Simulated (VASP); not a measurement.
The system is NbH.

```
CELL_PARAMETERS angstrom
-1.60696 1.60696 1.98430
1.60696 -1.60696 1.98430
1.60696 1.60696 -1.98430
ATOMIC_POSITIONS crystal
Nb 0.00000 0.00000 0.00000
H 0.50000 0.50000 0.00000
```

* Program: VASP 6.6.1
* Task: relaxation of cell and atoms
* Functional: LDA
* Potentials or basis: VASP PAW LDA potentials, release 64 (Nb_sv, H)
* Cutoff: 500 eV
* k mesh: 12 × 12 × 12
* Occupations: fermi-dirac, width 0.15 eV
* Spin: no spin polarisation

At the start: pressure -10.9 GPa; volume 10.25 Å³/atom.

Problem. How do energy, volume and symmetry change on relaxing?

Solution. Over 6 steps the energy falls by 20.6 meV/atom and the volume is 9.66 Å³/atom (-5.7 %); space group I4/mmm (No. 139, to 0.1 Å) before and after.

The path:
```
step  energy change (eV)  largest force (eV/Å)  pressure (GPa)  volume (Å³)
   1              0.0000                0.0000          -10.87        20.50
   2             -0.0141                0.0000           10.37        18.50
   3             -0.0406                0.0000           -0.06        19.36
   4             -0.0406                0.0000            0.18        19.34
   5             -0.0408                0.0000            0.18        19.33
   6             -0.0411                0.0000            0.20        19.32
```

Final structure:
```xyz
2
Lattice="-1.5694 1.5694 1.9612 1.5694 -1.5694 1.9612 1.5694 1.5694 -1.9612" Properties=species:S:1:pos:R:3 pbc="T T T"
Nb    0.0000    0.0000    0.0000
H     0.0000    0.0000    1.9612
```

The LDA cell relaxation behind this (2 atoms in its input) took 90 s (wall time) on one MPI rank of AMD EPYC 9R45 (Zen 5). Launch command: `mpirun -np 1 vasp_std > vasp.out`. The host was shared with other jobs, which can slow a run.
